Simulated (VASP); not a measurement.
# Cr (Im-3m) in VASP: further runs

Cr is run at these levels: PBE; tasks: single point.

All numbers are computed with VASP 6.6.1; they aren't measurements. Logs are shortened: lines on timing, memory, paths and dates and some standing lists are left out, and cuts for length are marked.

## Step 1: The cell of the first run

Symmetry: Im-3m, No. 229, cubic system. Conventional cell: a = 2.969 Å, b = 2.969 Å, c = 2.969 Å, α = 90.00°, β = 90.00°, γ = 90.00°. Cr (site symmetry m-3m) has 14 Cr at 2.57 to 2.97 Å within 3.4 Å.

## Step 2: Single point, PBE, collinear spin, antiferromagnetic start

The input, INCAR:

```
  PREC = Accurate
  ENCUT = 520
  EDIFF = 1E-6
  ISMEAR = -1
  SIGMA = 0.05
  LREAL = False
  LASPH = True
  NELM = 150
  ALGO = Normal
  ISIF = 2
  LWAVE = False
  LCHARG = False
  ISPIN = 2
  MAGMOM = -3 3
  LORBIT = 11
  LMAXMIX = 4
  GGA = PE
  NBANDS = 23
```

The input, KPOINTS:

```
regular mesh
0
Gamma
  11 11 11
```

The input, POSCAR:

```
Cr
1.0
    2.9688993551      0.0000000000      0.0000000000
    0.0000000000      2.9688993551      0.0000000000
    0.0000000000      0.0000000000      2.9688993551
Cr
2
Direct
    0.0000000000      0.0000000000      0.0000000000
    0.5000000000      0.5000000000      0.5000000000
```

Potentials or basis: VASP PAW PBE potentials, release 64 (Cr_pv).

Started as:

```
> cat potpaw_PBE.64/Cr_pv/POTCAR > POTCAR
> mpirun -np 1 vasp_std > vasp.out
```

OUTCAR:

```text
PREC = Accurate
   ENCUT = 520
   EDIFF = 1E-6
   ISMEAR = -1
   LREAL = False
   LASPH = True
   NELM = 150
   ISIF = 2
   ISPIN = 2
   LORBIT = 11
   GGA = PE

 ion  position               nearest neighbor table
   1  0.000  0.000  0.000-   2 2.57   2 2.57   2 2.57   2 2.57   2 2.57   2 2.57   2 2.57   2 2.57

   2  0.500  0.500  0.500-   1 2.57   1 2.57   1 2.57   1 2.57   1 2.57   1 2.57   1 2.57   1 2.57

  LATTYP: Found a simple cubic cell.
 ALAT       =     2.9688993551

  Lattice vectors:

 A1 = (   2.9688993551,   0.0000000000,   0.0000000000)
 A2 = (   0.0000000000,   2.9688993551,   0.0000000000)
 A3 = (   0.0000000000,   0.0000000000,   2.9688993551)

Analysis of symmetry for initial positions (statically):
=====================================================================
 Subroutine PRICEL returns following result:

  LATTYP: Found a body centered cubic cell.
 ALAT       =     2.9688993551

  Lattice vectors:

 A1 = (   1.4844496776,   1.4844496776,  -1.4844496775)
 A2 = (  -1.4844496776,   1.4844496775,   1.4844496775)
 A3 = (   1.4844496776,  -1.4844496775,   1.4844496776)

   2 primitive cells build up your supercell.

 Routine SETGRP: Setting up the symmetry group for a
 simple cubic supercell.

 Subroutine GETGRP returns: Found 48 space group operations
 (whereof 48 operations were pure point group operations)
 out of a pool of 48 trial point group operations.

The static configuration has the point symmetry O_h .

Analysis of symmetry for dynamics (positions and initial velocities):
=====================================================================
 Subroutine PRICEL returns following result:

  LATTYP: Found a body centered cubic cell.
 ALAT       =     2.9688993551

  Lattice vectors:

 A1 = (   1.4844496776,   1.4844496776,  -1.4844496775)
 A2 = (  -1.4844496776,   1.4844496775,   1.4844496775)
 A3 = (   1.4844496776,  -1.4844496775,   1.4844496776)

   2 primitive cells build up your supercell.

 Routine SETGRP: Setting up the symmetry group for a
 simple cubic supercell.

 Subroutine GETGRP returns: Found 48 space group operations
 (whereof 48 operations were pure point group operations)
 out of a pool of 48 trial point group operations.

The dynamic configuration has the point symmetry O_h .

Analysis of structural, dynamic, and magnetic symmetry:
=====================================================================
 Subroutine PRICEL returns following result:

  LATTYP: Found a body centered cubic cell.
 ALAT       =     2.9688993551

  Lattice vectors:

 A1 = (   1.4844496776,   1.4844496776,  -1.4844496775)
 A2 = (  -1.4844496776,   1.4844496775,   1.4844496775)
 A3 = (   1.4844496776,  -1.4844496775,   1.4844496776)

   2 primitive cells build up your supercell.

 Routine SETGRP: Setting up the symmetry group for a
 simple cubic supercell.

 Subroutine GETGRP returns: Found 48 space group operations
 (whereof 48 operations were pure point group operations)
 out of a pool of 48 trial point group operations.

The overall configuration has the point symmetry O_h .

 Subroutine INISYM returns: Found 48 space group operations
 (whereof 48 operations are pure point group operations),
 and found     2 'primitive' translations

----------------------------------------------------------------------------------------

                                     Primitive cell

  volume of cell :      13.0845

  direct lattice vectors                    reciprocal lattice vectors
     1.484449678  1.484449678 -1.484449678     0.336825160  0.336825160  0.000000000
    -1.484449678  1.484449678  1.484449678    -0.000000000  0.336825160  0.336825160
     1.484449678 -1.484449678  1.484449678     0.336825160  0.000000000  0.336825160

  length of vectors
     2.571142263  2.571142263  2.571142263     0.476342709  0.476342709  0.476342709

  position of ions in fractional coordinates (direct lattice)
     0.000000000  0.000000000  0.000000000

  ion indices of the primitive-cell ions
   primitive index   ion index
                 1           1

----------------------------------------------------------------------------------------

 KPOINTS: regular mesh

Automatic generation of k-mesh.
 Grid dimensions read from file:
 generate k-points for:   11   11   11

 Generating k-lattice:

  Cartesian coordinates                     Fractional coordinates (reciprocal lattice)
     0.030620469  0.000000000  0.000000000     0.090909091  0.000000000  0.000000000
     0.000000000  0.030620469  0.000000000     0.000000000  0.090909091  0.000000000
     0.000000000  0.000000000  0.030620469     0.000000000  0.000000000  0.090909091

  Length of vectors
     0.030620469  0.030620469  0.030620469

  Shift w.r.t. Gamma in fractional coordinates (k-lattice)
     0.000000000  0.000000000  0.000000000

 Subroutine IBZKPT returns following result:
 ===========================================

 Found     56 irreducible k-points:

 Following reciprocal coordinates:
            Coordinates               Weight
  0.000000  0.000000  0.000000      1.000000
  0.090909  0.000000  0.000000      6.000000
  0.181818  0.000000  0.000000      6.000000
  0.272727  0.000000  0.000000      6.000000
  0.363636  0.000000  0.000000      6.000000
  0.454545  0.000000  0.000000      6.000000
[... 16 lines left out ...]
  0.181818  0.090909  0.090909     24.000000
  0.272727  0.090909  0.090909     24.000000
 [... further k-points ...]
   k-points           NKPTS =     56   k-points in BZ     NKDIM =     56   number of bands    NBANDS=     23
   number of dos      NEDOS =    301   number of ions     NIONS =      2
   total plane-waves  NPLWV =  13824
   dimension x,y,z NGX =    24 NGY =   24 NGZ =   24
   dimension x,y,z NGXF=    48 NGYF=   48 NGZF=   48
   ions per type =               2
   NGX,Y,Z   is equivalent  to a cutoff of  13.44, 13.44, 13.44 a.u.
   NGXF,Y,Z  is equivalent  to a cutoff of  26.88, 26.88, 26.88 a.u.
 SYSTEM =  unknown system
   PREC   = accura    normal or accurate (medium, high low for compatibility)
   ISTART =      0    job   : 0-new  1-cont  2-samecut
   ICHARG =      2    charge: 1-file 2-atom 10-const
   ISPIN  =      2    spin polarized calculation?
   LNONCOLLINEAR =      F non collinear calculations
   LSORBIT =      F    spin-orbit coupling
   LASPH  =      T    aspherical Exc in radial PAW
   ENCUT  =  520.0 eV  38.22 Ry    6.18 a.u.   5.52  5.52  5.52*2*pi/ulx,y,z
   NELM   =    150;   NELMIN=  2; NELMDL= -5     # of ELM steps
   EDIFF  = 0.1E-05   stopping-criterion for ELM
   LREAL  =      F    real-space projection
   EDIFFG = 0.1E-04   stopping-criterion for IOM
   NSW    =      0    number of steps for IOM
   IBRION =     -1    ionic relax: 0-MD 1-quasi-New 2-CG
   NFREE  =      0    steps in history (QN), initial steepest desc. (CG)
   ISIF   =      2    stress and relaxation
   ISYM   =      2    0-nonsym 1-usesym 2-fastsym
   POTIM  = 0.5000    time-step for ionic-motion
   TEBEG  =    0.0;   TEEND  =   0.0 temperature during run
   PSTRESS=    0.0 pullay stress
   NELECT =      24.0000    total number of electrons
   NUPDOWN=      -1.0000    fix difference up-down
   EMIN   =  10.00;   EMAX   =-10.00  energy-range for DOS
   EFERMI =   0.00;   METHOD = LEGACY
   ISMEAR =    -1;   SIGMA  =   0.05  broadening in eV -4-tet -1-fermi 0-gaus
   EFERMI_NEDOS =   21; number of points for ismear=-14 and -15
   IALGO  =     38    algorithm
   IMIX   =      4    mixing-type and parameters
     AMIX     =   0.40;   BMIX     =  1.00
     AMIX_MAG =   1.60;   BMIX_MAG =  1.00
  volume/ion in A,a.u.               =      13.08        88.30
  Fermi-wavevector in a.u.,A,eV,Ry     =   1.590559  3.005721 34.421077  2.529878
  Thomas-Fermi vector in A             =   2.689235
   LORBIT       =     11    0 simple, 1 ext, 2 COOP (PROOUT), +10 PAW based schemes
   GGA     = PE    functional components
   LHFCALC =     F    Hartree Fock is set to
   AEXX    =    0.0000 exact exchange contribution
   IVDW    =     0    specifies the selected vdW correction
   LEPSILON=     F    determine dielectric tensor
   LRPA    =     F    only Hartree local field effects (RPA)
 spin polarized calculation
  energy-cutoff  :      520.00
  volume of cell :       26.17
 maximum number of plane-waves:       739
 NGX is ok and might be reduce to    24
   NGX = 11   NGY = 11   NGZ = 11

 number of electron      24.0000016 magnetization      -0.0000000

 number of electron      24.0000016 magnetization       0.0000000

 Free energy of the ion-electron system (eV)
  ---------------------------------------------------
  ext. energy  EPLUGINS =         0.00000000
  ---------------------------------------------------
  free energy    TOTEN  =       -18.93938612 eV

  energy without entropy =      -18.93499664  energy(sigma->0) =      -18.93719138

 E-fermi :   9.3574     XC(G=0): -12.9184

 val. band max:        9.3366928872   @ k =   0.4545   0.4545   0.0909
 cond. band min:       9.4234423576   @ k =   0.3636   0.0909   0.0000
 fundamental gap:      0.0867494704
 Fermi energy:         9.3574464588

 spin component 1

 k-point     1 :       0.0000    0.0000    0.0000
  band No.  band energies     occupation
      1     -34.4331      1.00000
      2     -34.4331      1.00000
      3     -34.4331      1.00000
      4     -32.5801      1.00000
      5     -32.5801      1.00000
      6     -32.5801      1.00000
[... 613 lines left out ...]
     22      20.8860      0.00000
     23      26.4889      0.00000

 [... further k-points ...]

 spin component 2

 k-point     1 :       0.0000    0.0000    0.0000
  band No.  band energies     occupation
      1     -34.4331      1.00000
      2     -34.4331      1.00000
      3     -34.4331      1.00000
      4     -32.5801      1.00000
      5     -32.5801      1.00000
      6     -32.5801      1.00000
[... 613 lines left out ...]
     22      20.8860      0.00000
     23      26.4889      0.00000

 [... further k-points ...]

------------------------ aborting loop because EDIFF is reached ----------------------------------------

  FORCE on cell =-STRESS in cart. coord.  units (eV):
  Direction    XX          YY          ZZ          XY          YZ          ZX
  --------------------------------------------------------------------------------------
  -------------------------------------------------------------------------------------
  Total       -2.1833840     -2.1833840     -2.1833840      0.0000000      0.0000000      0.0000000
  in kB     -133.6762594   -133.6762594   -133.6762594      0.0000000      0.0000000      0.0000000
  external PRESSURE =    -133.6762594 kB  Pullay stress =       0.0000000 kB

 VOLUME and BASIS-vectors are now :
 -----------------------------------------------------------------------------
  energy-cutoff  :      520.00
  volume of cell :       26.17
      direct lattice vectors                 reciprocal lattice vectors
     2.968899355  0.000000000  0.000000000     0.336825160  0.000000000  0.000000000
     0.000000000  2.968899355  0.000000000     0.000000000  0.336825160  0.000000000
     0.000000000  0.000000000  2.968899355     0.000000000  0.000000000  0.336825160

 POSITION                                       TOTAL-FORCE (eV/Angst)
 -----------------------------------------------------------------------------------
      0.00000      0.00000      0.00000        -0.000000     -0.000000     -0.000000
      1.48445      1.48445      1.48445         0.000000      0.000000      0.000000
 -----------------------------------------------------------------------------------
    total drift:                                0.000000      0.000000     -0.000000

  FREE ENERGIE OF THE ION-ELECTRON SYSTEM (eV)
  ---------------------------------------------------
  free  energy   TOTEN  =       -18.9393861164 eV

  energy  without entropy=      -18.9349966448  energy(sigma->0) =      -18.93719138

 total charge

# of ion       s       p       d       tot
------------------------------------------
    1        0.396   6.330   4.097  10.823
    2        0.396   6.330   4.097  10.823
--------------------------------------------------
tot          0.792  12.660   8.194  21.646

 magnetization (x)

# of ion       s       p       d       tot
------------------------------------------
    1       -0.023  -0.017  -1.761  -1.801
    2        0.023   0.017   1.761   1.801
--------------------------------------------------
tot         -0.000   0.000   0.000  -0.000
```

Run time: 90 s. Hardware: 1 thread of Intel Xeon 8259CL, shared host; peak memory 0.18 GiB.

What came out:

| Quantity | Value |
| --- | --- |
| Free energy | -18.9394 eV |
| Pressure | -13.4 GPa |
| Band gap on the k mesh | zero (filled and empty bands overlap) |
| Net moment | 0.00 μB per cell |
| Site moments | Cr -1.80, +1.80 μB |
| Valence electrons inside the program's atomic spheres | Cr 10.82 |

Caveat: the cell stands under tension; an empty level that is flat over the whole mesh marks a ghost state of the potentials, not a band.

(Continued in part 2 of 2.)
